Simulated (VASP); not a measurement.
Set up this calculation in VASP 6.6.1, as the native input.

```yaml
Task: single point
Functional: LDA
Potentials_or_basis: VASP PAW LDA potentials, release 64 (Li_sv, O)
Cutoff: 750 eV
k_mesh: 10 × 10 × 10
Occupations: gaussian, width 0.05 eV
Spin: no spin polarisation
Dipole_correction: no
Further_INCAR_settings: ALGO = Normal; EDIFF = 1e-06; NBANDS = 13
```

The structure of Li2O lies in POSCAR:

```
Li2O
1.0
    0.0000000000      2.2467441969      2.2467441969
    2.2467441969      0.0000000000      2.2467441969
    2.2467441969      2.2467441969      0.0000000000
Li O
2 1
Direct
    0.2708301417      0.2291698583      0.2291698583
    0.7708301417      0.7291698583      0.7291698583
   -0.0180712774      0.0180712774      0.0180712774
```

The input as run:

INCAR

```
SYSTEM = Li2O
PREC     = Accurate       ! precision mode
ENCUT    = 750            ! plane-wave cutoff, eV
EDIFF    = 1E-6           ! SCF threshold, eV
ISMEAR   = 0              ! smearing method
SIGMA    = 0.05           ! smearing width, eV
LREAL    = .FALSE.        ! projectors in reciprocal space
LASPH    = .TRUE.         ! aspherical terms in the spheres
NELM     = 120            ! most SCF steps
ALGO     = Normal         ! electronic algorithm
ISIF     = 2              ! what is computed and relaxed
LWAVE    = .FALSE.        ! write WAVECAR
LCHARG   = .FALSE.        ! write CHGCAR
NBANDS   = 13             ! bands
GGA_COMPAT= .FALSE.
```

KPOINTS

```
Automatic mesh
0
G
  10 10 10
  0 0 0
```

Potentials or basis: VASP PAW LDA potentials, release 64 (Li_sv, O).

Run with:

```console
$ cat potpaw_LDA.64/Li_sv/POTCAR potpaw_LDA.64/O/POTCAR > POTCAR
$ mpirun -np 1 vasp_std > vasp.out
```

Results of the run:

| Item | Value |
| --- | --- |
| Pressure | 1.7 GPa |
| Largest force | 1.095 eV/Å |
| Band gap on the k mesh | 4.85 eV, indirect (least direct gap 5.79 eV) |

Caveat: forces of over 1 eV/Å act on the atoms, so gaps and moduli don't describe the material at rest.

Wall time 43 s on 1 thread of Intel Xeon 6975P-C (shared host), peak memory 0.16 GiB.
